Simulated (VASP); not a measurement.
# K2La2SeS3 (a cell with a defect) in VASP: single point with r2SCAN

Aim: the single point of K2La2SeS3 (a cell with a defect) with r2SCAN.

Everything below comes from runs of VASP 6.6.1. Logs are shortened: lines on timing, memory, paths and dates and some standing lists are left out, and cuts for length are marked.

## (1) The cell of the first run

The cell holds a defect, 8 atoms: a = 7.636 Å, b = 4.405 Å, c = 7.974 Å, α = 73.85°, β = 99.07°, γ = 89.90°.

## (2) Single point, r2SCAN

File POSCAR:

```
K2La2SeS3
1.0
    6.6094150000      3.8236770000      0.0062570000
   -2.1989850000      3.8164820000      0.0054090000
   -2.2003350000      1.2820850000      7.5565500000
S Se La K
3 1 2 2
Direct
    0.1097460000      0.6598340000      0.6992710000
    0.6162920000      0.1783140000      0.7561820000
    0.8222340000      0.4233100000      0.3028190000
    0.4137990000      0.8506890000      0.2934870000
    0.2614770000      0.2925400000      0.4385510000
    0.7023800000      0.7196560000      0.5253120000
    0.9675140000      0.1206370000      0.9499570000
    0.5052680000      0.5096050000      0.9989250000
```

File INCAR.step1:

```
ALGO = Normal
EDIFF = 1E-4
ENCUT = 520
GGA = PE
ISMEAR = -5
LASPH = True
LCHARG = False
LMAXMIX = 6
LREAL = False
LWAVE = True
NBANDS = 42
NELM = 100
PREC = Accurate
SIGMA = 0.1
```

File INCAR.step2:

```
ALGO = Normal
EDIFF = 1E-6
ENCUT = 520
ISIF = 2
ISMEAR = -1
ISTART = 1
LASPH = True
LCHARG = False
LMAXMIX = 6
LMIXTAU = True
LORBIT = 11
LREAL = False
LWAVE = False
METAGGA = R2SCAN
NBANDS = 42
NELM = 100
PREC = Accurate
SIGMA = 0.1
```

File KPOINTS:

```
Automatic mesh
0
Gamma
  3 4 3
  0 0.5 0.5
```

Potentials or basis: VASP PAW PBE potentials, release 64 (S, Se, La, K_sv).

Launch:

```bash
cat potpaw_PBE.64/S/POTCAR potpaw_PBE.64/Se/POTCAR potpaw_PBE.64/La/POTCAR potpaw_PBE.64/K_sv/POTCAR > POTCAR
cp INCAR.step1 INCAR
mpirun -np 1 vasp_std > vasp.out
cp INCAR.step2 INCAR
mpirun -np 1 vasp_std > vasp.out
```

OUTCAR:

```text
EDIFF = 1E-6
   ENCUT = 520
   ISIF = 2
   ISMEAR = -1
   ISTART = 1
   LASPH = True
   LORBIT = 11
   LREAL = False
   METAGGA = R2SCAN
   NELM = 100
   PREC = Accurate

 ion  position               nearest neighbor table
   1  0.110  0.660  0.699-   7 2.98   6 3.18
   2  0.616  0.178  0.756-   6 2.73   7 2.85   8 2.95   6 3.22   8 3.24
   3  0.822  0.423  0.303-   6 2.74   8 3.08
   4  0.414  0.851  0.293-   6 2.59   5 2.75   5 2.85   8 3.28
   5  0.261  0.293  0.439-   4 2.75   4 2.85
   6  0.702  0.720  0.525-   4 2.59   2 2.73   3 2.74   1 3.18   2 3.22
   7  0.968  0.121  0.950-   2 2.85   1 2.98
   8  0.505  0.510  0.999-   2 2.95   3 3.08   2 3.24   4 3.28

  LATTYP: Found a triclinic cell.
 ALAT       =    11.8765564642
 B/A-ratio  =     0.6706577950
 C/A-ratio  =     0.7416630406
 COS(alpha) =     0.0003381272
 COS(beta)  =     0.5569989848
 COS(gamma) =     0.7726936580

  Lattice vectors:

 A1 = (  -6.6107650000,  -6.3580740000,   7.5448840000)
 A2 = (  -0.0013500000,  -2.5343970000,   7.5511410000)
 A3 = (  -8.8084000000,  -0.0071950000,  -0.0008480000)

Analysis of symmetry for initial positions (statically):
=====================================================================
 Subroutine PRICEL returns:
 Original cell was already a primitive cell.

 Routine SETGRP: Setting up the symmetry group for a
 triclinic supercell.

 Subroutine GETGRP returns: Found  1 space group operations
 (whereof  1 operations were pure point group operations)
 out of a pool of  2 trial point group operations.

The static configuration has the point symmetry C_1 .

Analysis of symmetry for dynamics (positions and initial velocities):
=====================================================================
 Subroutine PRICEL returns:
 Original cell was already a primitive cell.

 Routine SETGRP: Setting up the symmetry group for a
 triclinic supercell.

 Subroutine GETGRP returns: Found  1 space group operations
 (whereof  1 operations were pure point group operations)
 out of a pool of  2 trial point group operations.

The dynamic configuration has the point symmetry C_1 .

 Subroutine INISYM returns: Found  1 space group operations
 (whereof  1 operations are pure point group operations),
 and found     1 'primitive' translations

----------------------------------------------------------------------------------------

                                     Primitive cell

  volume of cell :     254.0924

  direct lattice vectors                    reciprocal lattice vectors
     6.609415000  3.823677000  0.006257000     0.113472503  0.065349603  0.021953639
    -2.198985000  3.816482000  0.005409000    -0.113682199  0.196614064 -0.066460867
    -2.200335000  1.282085000  7.556550000    -0.000012584 -0.000194848  0.132364918

  length of vectors
     7.635765292  4.404667881  7.974124652     0.132772519  0.236638499  0.132365062

  position of ions in fractional coordinates (direct lattice)
     0.109746000  0.659834000  0.699271000
     0.616292000  0.178314000  0.756182000
     0.822234000  0.423310000  0.302819000
     0.413799000  0.850689000  0.293487000
     0.261477000  0.292540000  0.438551000
     0.702380000  0.719656000  0.525312000
     0.967514000  0.120637000  0.949957000
     0.505268000  0.509605000  0.998925000

  ion indices of the primitive-cell ions
   primitive index   ion index
                 1           1
                 2           2
                 3           3
                 4           4
                 5           5
                 6           6
                 7           7
                 8           8

----------------------------------------------------------------------------------------

 KPOINTS: Automatic mesh

Automatic generation of k-mesh.
 Grid dimensions read from file:
 generate k-points for:    3    4    3

 Generating k-lattice:

  Cartesian coordinates                     Fractional coordinates (reciprocal lattice)
     0.037824168  0.021783201  0.007317880     0.333333333  0.000000000  0.000000000
    -0.028420550  0.049153516 -0.016615217     0.000000000  0.250000000  0.000000000
    -0.000004195 -0.000064949  0.044121639     0.000000000  0.000000000  0.333333333

  Length of vectors
     0.044257506  0.059159625  0.044121687

  Shift w.r.t. Gamma in fractional coordinates (k-lattice)
     0.000000000  0.500000000  0.500000000

 Subroutine IBZKPT returns following result:
 ===========================================

 Found     18 irreducible k-points:

 Following reciprocal coordinates:
            Coordinates               Weight
 -0.000000  0.125000  0.166667      2.000000
  0.333333  0.125000  0.166667      2.000000
 -0.333333  0.125000  0.166667      2.000000
  0.000000  0.375000  0.166667      2.000000
  0.333333  0.375000  0.166667      2.000000
 -0.333333  0.375000  0.166667      2.000000
[... 10 lines left out ...]
  0.333333  0.375000  0.500000      2.000000
 -0.333333  0.375000  0.500000      2.000000
   k-points           NKPTS =     18   k-points in BZ     NKDIM =     18   number of bands    NBANDS=     42
   number of dos      NEDOS =    301   number of ions     NIONS =      8
   total plane-waves  NPLWV = 129600
   dimension x,y,z NGX =    60 NGY =   36 NGZ =   60
   dimension x,y,z NGXF=   120 NGYF=   72 NGZF=  120
   ions per type =               3   1   2   2
   NGX,Y,Z   is equivalent  to a cutoff of  13.06, 13.59, 12.51 a.u.
   NGXF,Y,Z  is equivalent  to a cutoff of  26.13, 27.18, 25.02 a.u.
 SYSTEM =  unknown system
   PREC   = accura    normal or accurate (medium, high low for compatibility)
   ISTART =      1    job   : 0-new  1-cont  2-samecut
   ICHARG =      0    charge: 1-file 2-atom 10-const
   ISPIN  =      1    spin polarized calculation?
   LNONCOLLINEAR =      F non collinear calculations
   LSORBIT =      F    spin-orbit coupling
   LASPH  =      T    aspherical Exc in radial PAW
   ENCUT  =  520.0 eV  38.22 Ry    6.18 a.u.  14.20  8.19 14.83*2*pi/ulx,y,z
   NELM   =    100;   NELMIN=  2; NELMDL=  0     # of ELM steps
   EDIFF  = 0.1E-05   stopping-criterion for ELM
   LREAL  =      F    real-space projection
   EDIFFG = 0.1E-04   stopping-criterion for IOM
   NSW    =      0    number of steps for IOM
   IBRION =     -1    ionic relax: 0-MD 1-quasi-New 2-CG
   NFREE  =      0    steps in history (QN), initial steepest desc. (CG)
   ISIF   =      2    stress and relaxation
   ISYM   =      2    0-nonsym 1-usesym 2-fastsym
   POTIM  = 0.5000    time-step for ionic-motion
   TEBEG  =    0.0;   TEEND  =   0.0 temperature during run
   PSTRESS=    0.0 pullay stress
   NELECT =      64.0000    total number of electrons
   NUPDOWN=      -1.0000    fix difference up-down
   EMIN   =  10.00;   EMAX   =-10.00  energy-range for DOS
   EFERMI =   0.00;   METHOD = LEGACY
   ISMEAR =    -1;   SIGMA  =   0.10  broadening in eV -4-tet -1-fermi 0-gaus
   EFERMI_NEDOS =   21; number of points for ismear=-14 and -15
   IALGO  =     38    algorithm
   IMIX   =      4    mixing-type and parameters
     AMIX     =   0.40;   BMIX     =  1.00
     AMIX_MAG =   1.60;   BMIX_MAG =  1.00
  volume/ion in A,a.u.               =      31.76       214.34
  Fermi-wavevector in a.u.,A,eV,Ry     =   1.033882  1.953753 14.543427  1.068912
  Thomas-Fermi vector in A             =   2.168150
   LORBIT       =     11    0 simple, 1 ext, 2 COOP (PROOUT), +10 PAW based schemes
   METAGGA = R2SCAN    functional components
   LHFCALC =     F    Hartree Fock is set to
   AEXX    =    0.0000 exact exchange contribution
   IVDW    =     0    specifies the selected vdW correction
   LEPSILON=     F    determine dielectric tensor
   LRPA    =     F    only Hartree local field effects (RPA)
 non-spin polarized calculation
  energy-cutoff  :      520.00
  volume of cell :      254.09
 maximum number of plane-waves:      6857
 NGX is ok and might be reduce to    60
   NGX = 29   NGY = 17   NGZ = 29

 number of electron      64.0000001 magnetization

 Free energy of the ion-electron system (eV)
  ---------------------------------------------------
  ext. energy  EPLUGINS =         0.00000000
  ---------------------------------------------------
  free energy    TOTEN  =      -123.96823324 eV

  energy without entropy =     -123.96815985  energy(sigma->0) =     -123.96819655

 E-fermi :   3.2776     XC(G=0):  -8.6972

 val. band max:        2.2559923438   @ k =  -0.3333   0.1250   0.5000
 cond. band min:       4.2894133015   @ k =   0.3333  -0.3750   0.1667
 fundamental gap:      2.0334209577
 Fermi energy:         3.2775966026

 k-point     1 :      -0.0000    0.1250    0.1667
  band No.  band energies     occupation
      1     -31.3993      2.00000
      2     -30.1156      2.00000
      3     -28.2316      2.00000
      4     -28.0575      2.00000
      5     -15.0079      2.00000
      6     -14.6809      2.00000
[... 34 lines left out ...]
     41       5.3350      0.00000
     42       5.5506      0.00000

 k-point     2 :       0.3333    0.1250    0.1667
  band No.  band energies     occupation
      1     -31.3992      2.00000
      2     -30.1156      2.00000
      3     -28.2316      2.00000
      4     -28.0576      2.00000
      5     -14.9969      2.00000
      6     -14.6802      2.00000
[... 709 lines left out ...]
     41       5.1879      0.00000
     42       5.9225      0.00000

 k-point    18 :      -0.3333    0.3750    0.5000
  band No.  band energies     occupation
      1     -31.3890      2.00000
      2     -30.1078      2.00000
      3     -28.2293      2.00000
      4     -28.0549      2.00000
      5     -15.1908      2.00000
      6     -14.6739      2.00000
[... 34 lines left out ...]
     41       5.1515      0.00000
     42       5.8548      0.00000

------------------------ aborting loop because EDIFF is reached ----------------------------------------

  FORCE on cell =-STRESS in cart. coord.  units (eV):
  Direction    XX          YY          ZZ          XY          YZ          ZX
  --------------------------------------------------------------------------------------
  -------------------------------------------------------------------------------------
  Total        1.4897941      2.3395234      1.3701320      0.5622105      1.3801797      4.0485399
  in kB        9.3938828     14.7518427      8.6393546      3.5450130      8.7027099     25.5280303
  external PRESSURE =      10.9283600 kB  Pullay stress =       0.0000000 kB

 VOLUME and BASIS-vectors are now :
 -----------------------------------------------------------------------------
  energy-cutoff  :      520.00
  volume of cell :      254.09
      direct lattice vectors                 reciprocal lattice vectors
     6.609415000  3.823677000  0.006257000     0.113472503  0.065349603  0.021953639
    -2.198985000  3.816482000  0.005409000    -0.113682199  0.196614064 -0.066460867
    -2.200335000  1.282085000  7.556550000    -0.000012584 -0.000194848  0.132364918

 POSITION                                       TOTAL-FORCE (eV/Angst)
 -----------------------------------------------------------------------------------
     -2.26424      3.83440      5.28833         0.379912      0.608693     -0.989261
      2.01737      4.00652      5.71895        -0.371135     -1.282255     -1.354162
      3.83733      5.14775      2.29570         1.244492     -0.024108      0.011604
      0.21855      5.20515      2.22494        -2.157321     -0.522011     -2.868906
      0.11996      2.67854      3.31715        -2.842502     -1.958122      2.854590
      1.90395      6.10572      3.97783         3.447829      3.155331      1.961270
      4.03920      5.37780      7.18510         0.619940     -0.100774      0.592441
      0.02094      5.15759      7.55434        -0.321215      0.123247     -0.207576
 -----------------------------------------------------------------------------------
    total drift:                               -0.002735     -0.002036      0.001079

  FREE ENERGIE OF THE ION-ELECTRON SYSTEM (eV)
  ---------------------------------------------------
  free  energy   TOTEN  =      -123.9682332409 eV

  energy  without entropy=     -123.9681598546  energy(sigma->0) =     -123.96819655

 total charge

# of ion       s       p       d       f       tot
--------------------------------------------------
    1        1.312   2.381   0.000   0.000   3.694
    2        1.317   2.460   0.000   0.000   3.777
    3        1.315   2.412   0.000   0.000   3.727
    4        1.453   2.615   0.021   0.000   4.088
    5        1.986   5.689   0.543   0.150   8.367
    6        2.002   5.694   0.669   0.186   8.552
    7        1.963   5.681   0.034   0.000   7.678
    8        1.963   5.685   0.034   0.000   7.682
--------------------------------------------------
tot         13.313  32.616   1.301   0.336  47.565
```

It took 6.7 min on 1 thread of Intel Xeon 6975P-C (Granite Rapids), shared host; peak memory 0.5 GiB.

What came out:

| Item | Value |
| --- | --- |
| Free energy | -123.9682 eV |
| Pressure | 1.1 GPa |
| Largest force | 5.069 eV/Å |
| Band gap on the k mesh | 2.03 eV |
| Valence electrons inside the program's atomic spheres | S 3.69, 3.78, 3.73; Se 4.09; La 8.37, 8.55; K 7.68 |

Forces in eV/Å, atoms in the order of the input:
```
S    0.380  0.609 -0.989
S   -0.371 -1.282 -1.354
S    1.244 -0.024  0.012
Se  -2.157 -0.522 -2.869
La  -2.843 -1.958  2.855
La   3.448  3.155  1.961
K    0.620 -0.101  0.592
K   -0.321  0.123 -0.208
```

Caveat: the PAW data sets were made with another functional, which shifts forces and pressure a little; spin-orbit coupling is left out, which moves the levels of the heavy elements.
